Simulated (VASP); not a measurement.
# CsSmF4 (P4/mmm) in VASP: elastic constants with PBE

Aim: the elastic constants of CsSmF4 with PBE.

Everything below comes from runs of VASP 6.6.1. Logs are shortened: lines on timing, memory, paths and dates and some standing lists are left out, and cuts for length are marked.

## 1. The cell of the first run

It takes space group P4/mmm (No. 123, tetragonal). Conventional cell: a = 3.997 Å, b = 3.997 Å, c = 7.057 Å, α = 90.00°, β = 90.00°, γ = 90.00°. Cs (site symmetry 4/mmm) has 8 F at 3.00 Å and 4 Cs at 4.00 Å within 4.0 Å. Within 3.1 Å of Sm (site symmetry 4/mmm) lie 8 F at 2.38 Å. Within 3.1 Å of F (site symmetry 2mm) lie 2 Sm at 2.38 Å and 5 F at 2.58 to 2.83 Å and 2 Cs at 3.00 Å.

## 2. Elastic constants, PBE

Contents of INCAR:

```
SYSTEM = CsSmF4
PREC = Accurate ; ENCUT = 600
EDIFF = 1E-8 ; ISMEAR = 0
SIGMA = 0.01 ; LREAL = .FALSE.
LASPH = .TRUE. ; NELM = 200
ALGO = Normal ; ISIF = 3
LWAVE = .FALSE. ; LCHARG = .FALSE.
GGA = PE ; NBANDS = 33
IBRION = 6 ; NFREE = 2
POTIM = 0.015 ; NSW = 1
GGA_COMPAT = .FALSE. ; LMAXMIX = 6
KPAR = 4
```

Contents of KPOINTS:

```
regular mesh
0
G
  6 6 4
  0 0 0
```

Contents of POSCAR:

```
CsSmF4
1.0
    3.9968196137      0.0000000000      0.0000000000
    0.0000000000      3.9968196137      0.0000000000
    0.0000000000      0.0000000000      7.0565356355
Cs Sm F
1 1 4
Direct
    0.5000000000      0.5000000000      0.5000000000
    0.0000000000      0.0000000000      0.0000000000
    0.5000000000      0.0000000000      0.8171424020
    0.0000000000      0.5000000000      0.1828575980
    0.5000000000      0.0000000000      0.1828575980
    0.0000000000      0.5000000000      0.8171424020
```

Potentials or basis: VASP PAW PBE potentials, release 64 (Cs_sv, Sm_3, F), 4f in core.

The run is started by

```console
> cat potpaw_PBE.64/Cs_sv/POTCAR potpaw_PBE.64/Sm_3/POTCAR potpaw_PBE.64/F/POTCAR > POTCAR
> mpirun -np 4 vasp_std > vasp.out
```

OUTCAR:

```text
SYSTEM = CsSmF4
   PREC = Accurate
   ENCUT = 600
   EDIFF = 1E-8
   ISMEAR = 0
   LREAL = .FALSE.
   LASPH = .TRUE.
   NELM = 200
   ISIF = 3
   GGA = PE
   IBRION = 6
   NFREE = 2
   POTIM = 0.015
   NSW = 1

 ion  position               nearest neighbor table
   1  0.500  0.500  0.500-
   2  0.000  0.000  0.000-   3 2.38   4 2.38   5 2.38   6 2.38   4 2.38   6 2.38   3 2.38   5 2.38

   3  0.500  0.000  0.817-   2 2.38   2 2.38
   4  0.000  0.500  0.183-   2 2.38   2 2.38
   5  0.500  0.000  0.183-   2 2.38   2 2.38
   6  0.000  0.500  0.817-   2 2.38   2 2.38

  LATTYP: Found a simple tetragonal cell.
 ALAT       =     3.9968196137
 C/A-ratio  =     1.7655376818

  Lattice vectors:

 A1 = (   3.9968196137,   0.0000000000,   0.0000000000)
 A2 = (   0.0000000000,   3.9968196137,   0.0000000000)
 A3 = (   0.0000000000,   0.0000000000,   7.0565356355)

Analysis of symmetry for initial positions (statically):
=====================================================================
 Subroutine PRICEL returns:
 Original cell was already a primitive cell.

 Routine SETGRP: Setting up the symmetry group for a
 simple tetragonal supercell.

 Subroutine GETGRP returns: Found 16 space group operations
 (whereof 16 operations were pure point group operations)
 out of a pool of 16 trial point group operations.

The static configuration has the point symmetry D_4h.

Analysis of symmetry for dynamics (positions and initial velocities):
=====================================================================
 Subroutine PRICEL returns:
 Original cell was already a primitive cell.

 Routine SETGRP: Setting up the symmetry group for a
 simple tetragonal supercell.

 Subroutine GETGRP returns: Found 16 space group operations
 (whereof 16 operations were pure point group operations)
 out of a pool of 16 trial point group operations.

The dynamic configuration has the point symmetry D_4h.

 Subroutine INISYM returns: Found 16 space group operations
 (whereof 16 operations are pure point group operations),
 and found     1 'primitive' translations

----------------------------------------------------------------------------------------

                                     Primitive cell

  volume of cell :     112.7251

  direct lattice vectors                    reciprocal lattice vectors
     3.996819614  0.000000000  0.000000000     0.250198932  0.000000000  0.000000000
     0.000000000  3.996819614  0.000000000     0.000000000  0.250198932  0.000000000
     0.000000000  0.000000000  7.056535636     0.000000000  0.000000000  0.141712598

  length of vectors
     3.996819614  3.996819614  7.056535636     0.250198932  0.250198932  0.141712598

  position of ions in fractional coordinates (direct lattice)
     0.500000000  0.500000000  0.500000000
     0.000000000  0.000000000  0.000000000
     0.500000000  0.000000000  0.817142402
     0.000000000  0.500000000  0.182857598
     0.500000000  0.000000000  0.182857598
     0.000000000  0.500000000  0.817142402

  ion indices of the primitive-cell ions
   primitive index   ion index
                 1           1
                 2           2
                 3           3
                 4           4
                 5           5
[... 119 lines left out ...]
  ext. energy  EPLUGINS =         0.00000000
  ---------------------------------------------------
  free energy    TOTEN  =       -34.57111745 eV

  energy without entropy =      -34.57111745  energy(sigma->0) =      -34.57111745

------------------------ aborting loop because EDIFF is reached ----------------------------------------

  FORCE on cell =-STRESS in cart. coord.  units (eV):
  Direction    XX          YY          ZZ          XY          YZ          ZX
  --------------------------------------------------------------------------------------
  -------------------------------------------------------------------------------------
  Total        0.2192303      0.2192303      0.1616686      0.0000000      0.0000000     -0.0000000
  in kB        3.1159507      3.1159507      2.2978183      0.0000000      0.0000000     -0.0000000
  external PRESSURE =       2.8432399 kB  Pullay stress =       0.0000000 kB
[... 101 lines left out ...]
  FREE ENERGIE OF THE ION-ELECTRON SYSTEM (eV)
  ---------------------------------------------------
  free  energy   TOTEN  =       -34.5574220184 eV

  energy  without entropy=      -34.5574220184  energy(sigma->0) =      -34.55742202

[... ionic steps 4 to 24 ...]

--------------------------------------- Ionic step       25  -------------------------------------------

 number of electron      47.9999988 magnetization

------------------------ aborting loop because EDIFF is reached ----------------------------------------
[... 75 lines left out ...]
--------------------------------------- Ionic step       27  -------------------------------------------

 number of electron      47.9999995 magnetization

 Free energy of the ion-electron system (eV)
  ---------------------------------------------------
  ext. energy  EPLUGINS =         0.00000000
  ---------------------------------------------------
  free energy    TOTEN  =       -34.57129229 eV

  energy without entropy =      -34.57129229  energy(sigma->0) =      -34.57129229

 E-fermi :  -1.3350     XC(G=0):  -8.9928

 val. band max:       -1.4100383561   @ k =   0.5000   0.5000   0.0000
 cond. band min:       4.3110006635   @ k =   0.0000   0.0000   0.0000
 fundamental gap:      5.7210390196
 Fermi energy:        -1.3349614009

 k-point     1 :       0.0000    0.0000    0.0000
  band No.  band energies     occupation
      1     -38.9602      2.00000
      2     -21.8002      2.00000
      3     -21.4820      2.00000
      4     -21.1294      2.00000
      5     -20.8395      2.00000
      6     -19.3298      2.00000
[... 853 lines left out ...]
     32       9.1316      0.00000
     33       9.2470      0.00000

 [... further k-points ...]
[... 5 lines left out ...]
  --------------------------------------------------------------------------------------
  -------------------------------------------------------------------------------------
  Total        0.1318871      0.2248848      0.0442090      0.0000000      0.0000000      0.0000000
  in kB        1.8745290      3.1963187      0.6283482      0.0000000      0.0000000      0.0000000
  external PRESSURE =       1.8997320 kB  Pullay stress =       0.0000000 kB
[... 21 lines left out ...]
  FREE ENERGIE OF THE ION-ELECTRON SYSTEM (eV)
  ---------------------------------------------------
  free  energy   TOTEN  =       -34.5712922950 eV

  energy  without entropy=      -34.5712922950  energy(sigma->0) =      -34.57129229

 INTERNAL STRAIN TENSORS FROM STRAINED CELLS
 ============================================

 INTERNAL STRAIN TENSOR FOR ION    1 for displacements in x,y,z  (eV/Angst):
          X           Y           Z          XY          YZ          ZX
  --------------------------------------------------------------------------------
  x     0.00000     0.00000     0.00000     0.00000     0.00000    -0.00000
  y     0.00000     0.00000    -0.00000     0.00000    -0.00000     0.00000
  z     0.00000    -0.00000     0.00000     0.00000     0.00000     0.00000

 INTERNAL STRAIN TENSORS FROM DISPLACED ATOMS
 ============================================

 INTERNAL STRAIN TENSOR FOR ION    1 for displacements in x,y,z  (eV/Angst):
          X           Y           Z          XY          YZ          ZX
  --------------------------------------------------------------------------------
  x     0.00000     0.00000     0.00000     0.00000     0.00000     0.00000
  y     0.00000     0.00000     0.00000     0.00000     0.00000     0.00000
  z     0.00000     0.00000     0.00000     0.00000     0.00000     0.00000

 INTERNAL STRAIN TENSOR FOR ION    6 for displacements in x,y,z  (eV/Angst):
          X           Y           Z          XY          YZ          ZX
  --------------------------------------------------------------------------------
  x    -0.00000     0.00000    -0.00000     0.00000     0.00000    -1.41212
  y     0.00000     0.00000    -0.00000     0.00000     4.36218     0.00000
  z    -0.35115     5.99392     7.95631     0.00000     0.00000     0.00000

 Eigenvectors and eigenvalues of the dynamical matrix
 ----------------------------------------------------

   1 f  =   11.541316 THz    72.516228 2PiTHz  384.976868 cm-1    47.731027 meV
             X         Y         Z           dx          dy          dz
      1.998410  1.998410  3.528268     0.000000    0.000000    0.000000
      0.000000  0.000000  0.000000     0.000000   -0.000000   -0.000000
      1.998410  0.000000  5.766194     0.000000   -0.000000    0.500000
      0.000000  1.998410  1.290341    -0.000000   -0.000000   -0.500000
      1.998410  0.000000  1.290341    -0.000000    0.000000   -0.500000
      0.000000  1.998410  5.766194    -0.000000    0.000000    0.500000
[... 145 lines left out ...]
  18 f/i=    0.012330 THz     0.077472 2PiTHz    0.411285 cm-1     0.050993 meV
             X         Y         Z           dx          dy          dz
      1.998410  1.998410  3.528268     0.568429    0.228071    0.000000
      0.000000  0.000000  0.000000     0.598313    0.240062    0.000000
      1.998410  0.000000  5.766194     0.212102    0.085243    0.000000
      0.000000  1.998410  1.290341     0.212453    0.085102    0.000000
      1.998410  0.000000  1.290341     0.212102    0.085243    0.000000
      0.000000  1.998410  5.766194     0.212453    0.085102    0.000000

--------------------------------------------------------------------------------------------------------

 ELASTIC MODULI CONTR FROM IONIC RELAXATION (kBar)
 Direction    XX          YY          ZZ          XY          YZ          ZX
 --------------------------------------------------------------------------------
 XX        -125.6262     38.2110   -123.2555      0.0000      0.0000     -0.0000
 YY          38.2110   -125.6262   -123.2555      0.0000     -0.0000      0.0000
 ZZ        -123.2555   -123.2555   -347.5809      0.0000     -0.0000     -0.0000
 XY           0.0000      0.0000      0.0000      0.0000      0.0000      0.0000
 YZ           0.0000     -0.0000     -0.0000      0.0000    -99.2672      0.0000
 ZX          -0.0000      0.0000     -0.0000      0.0000      0.0000    -99.2670
 --------------------------------------------------------------------------------

 TOTAL ELASTIC MODULI (kBar)
 Direction    XX          YY          ZZ          XY          YZ          ZX
 --------------------------------------------------------------------------------
 XX        1136.5139    372.7572    255.8737      0.0000      0.0000     -0.0000
 YY         372.7572   1136.5139    255.8737      0.0000     -0.0000      0.0000
 ZZ         255.8737    255.8737    988.1859      0.0000     -0.0000     -0.0000
 XY           0.0000      0.0000      0.0000    306.3086      0.0000      0.0000
 YZ           0.0000     -0.0000     -0.0000      0.0000    184.6173      0.0000
 ZX          -0.0000      0.0000     -0.0000      0.0000      0.0000    184.6174
 --------------------------------------------------------------------------------
```

It took 13 min on 4 MPI ranks of AMD EPYC 7R13 (Zen 3), shared host; peak memory 0.54 GiB.

Results:

| Quantity | Value |
| --- | --- |
| Voigt bulk modulus | 56 GPa |
| Highest phonon frequency at Γ, LO-TO splitting left out | 385 cm⁻¹ |

Phonon frequencies in cm⁻¹ (negative: imaginary):
```csv
q point,frequencies
"(0.000, 0.000, 0.000)",0 0 0 63 63 111 151 151 153 168 168 264 278 278 303 303 316 385
```

Elastic tensor in Voigt notation (GPa, in the Cartesian axes of the cell as first typed):
```
114  38  26   0   0   0
 38 114  26   0   0   0
 26  26  99   0   0   0
  0   0   0  18   0   0
  0   0   0   0  18   0
  0   0   0   0   0  31
```

Clamped-ion elastic tensor (GPa):
```
126  34  38   0   0   0
 34 126  38   0   0   0
 38  38 134   0   0   0
  0   0   0  28   0   0
  0   0   0   0  28   0
  0   0   0   0   0  31
```

Note on the elastic constants: the cell is under a pressure of 0.28 GPa, the mean of the first three numbers on the first "in kB" line of OUTCAR. By the convention of its IBRION = 6 tables, VASP leaves the pressure out of the nine constants of the upper-left block (C11, C12, …, C33). The slopes of stress against strain, which give the moduli and decide stability, include it. So 0.28 GPa was added to those nine, and the others, such as C44, are unchanged. The table in the OUTCAR excerpt is as VASP printed it.

Caveat: spin-orbit coupling is left out, which moves the levels of the heavy elements; the 4f electrons are frozen in the core, so they carry no moment and show no levels; the run has no spin polarisation.
